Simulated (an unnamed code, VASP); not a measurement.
## Two plane-wave programs on Hg

File INCAR:

```
SYSTEM = Hg
PREC = Accurate
ENCUT = 500
EDIFF = 1E-7
ISMEAR = -1
SIGMA = 0.1
LREAL = .False.
LASPH = .True.
NELM = 120
ALGO = Normal
ISIF = 3
LWAVE = .False.
LCHARG = .False.
GGA = PE
IBRION = 2
NSW = 60
EDIFFG = -0.005
GGA_COMPAT = .False.
NELMIN = 4
```

File KPOINTS:

```
Automatic mesh
0
Gamma
  14 14 14
  0 0 0
```

Contents of POSCAR:

```
Hg
1.0
   -1.9475973037      1.9475973037      1.9475973037
    1.9475973037     -1.9475973037      1.9475973037
    1.9475973037      1.9475973037     -1.9475973037
Hg
1
Direct
    0.0000000000      0.0000000000      0.0000000000
```

Input for the unnamed code:

```yaml
crystal:
  lattice:
    - [-1.9475973037, 1.9475973037, 1.9475973037]
    - [1.9475973037, -1.9475973037, 1.9475973037]
    - [1.9475973037, 1.9475973037, -1.9475973037]
  atoms:
    - { symbol: Hg, position: [0.0, 0.0, 0.0] }
kpoints:
  mp_grid: { grid: [14, 14, 14] }
scf:
  occupations: { method: fermi_dirac, width: 0.1 }
hamiltonian:
  xc: pbe
  pseudopotentials: { kind: paw }
output:
  forces: true
  stress: true
relax:
  f_tol: 0.005
  max_steps: 40
  cell: {}
```

Alike in both runs: task relaxation of cell and atoms; functional PBE; k mesh 14 × 14 × 14; occupations fermi-dirac, width 0.1 eV; no spin polarisation.

```csv
,VASP,unnamed code
version,VASP 6.6.1,unnamed code
potentials or method,"VASP PAW PBE potentials, release 64 (Hg)","PAW with the unnamed code's default frozen-core files, scalar-relativistic"
plane-wave cutoff (eV),500,420
valence electrons in the cell,12,20
```

|  | VASP | unnamed code | unnamed code less VASP |
| --- | --- | --- | --- |
| relaxed volume (Å³/atom) | 29.38 | 29.11 | -0.270 |
| relaxed length of the cell vector where the two differ most in proportion (Å) | 3.367 | 3.356 | -0.0104 |

VASP's potentials hold 12 valence electrons a cell and the unnamed code's 20, so a difference there can come from the potentials and not from the codes.

Spin-orbit coupling is off throughout.

Time and hardware:

- unnamed code: 7.5 s of wall time on 1 thread of an Arm Neoverse V1, started by `dft run input.yaml --threads 1 --pin off --max-ram 2048MiB --backend cpu --events-out ev --progress --plain --runs-dir out`.

Each time is that of a single run on a shared host, so it is rough. The unnamed code's time covers its whole relaxation, of 4 steps. The unnamed code was a development build. These times show the scale of the cost.
